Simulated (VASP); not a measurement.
**Al2O3: single point with PBE**

Crystal: Al2O3.

```
CELL_PARAMETERS angstrom
1.50084 0.86651 5.76671
-1.50084 0.86651 5.76671
0.00000 -1.73302 5.76671
ATOMIC_POSITIONS crystal
Al 0.30674 0.30674 0.30674
Al 0.80704 0.80704 0.80704
O 0.19365 0.19365 0.19365
O 0.41777 0.41777 0.41777
O 0.97180 0.97180 0.97180
```

```json
{"Program": "VASP 6.6.1", "Task": "single point", "Functional": "PBE", "Potentials or basis": "VASP PAW PBE potentials, release 64 (Al, O)", "Cutoff": "600 eV", "k mesh": "9 × 9 × 9", "Occupations": "fermi-dirac, width 0.05 eV", "Spin": "no spin polarisation"}
```

| Quantity | Value |
| --- | --- |
| Pressure | 7.3 GPa |
| Largest force | 0.008 eV/Å |
| Band gap on the k mesh | 4.30 eV |

Forces in eV/Å, atoms in the order of the input:
```
Al   0.000  0.000 -0.008
Al   0.000  0.000 -0.002
O    0.000  0.000  0.000
O    0.000  0.000  0.006
O    0.000  0.000  0.004
```

Stress tensor (GPa, compression positive):
```
7.67 0.00 0.00
0.00 7.67 0.00
0.00 0.00 6.55
```

Levels at points of the mesh, in eV from the valence-band top:
```
           k point  band 9  band 10  band 11  band 12  band 13  band 14  band 15  band 16
(0.00, 0.00, 0.00)   -1.90    -1.02    -1.02     0.00     4.30     7.71     7.87    12.55
```

Wall time 120 s on 1 thread of Intel(R) Xeon(R) 6975P-C (Granite Rapids), on a shared host, peak memory 0.33 GiB.

Caveat: the cell stands under pressure; an odd mesh through Γ misses points on the zone boundary, where band edges can lie.
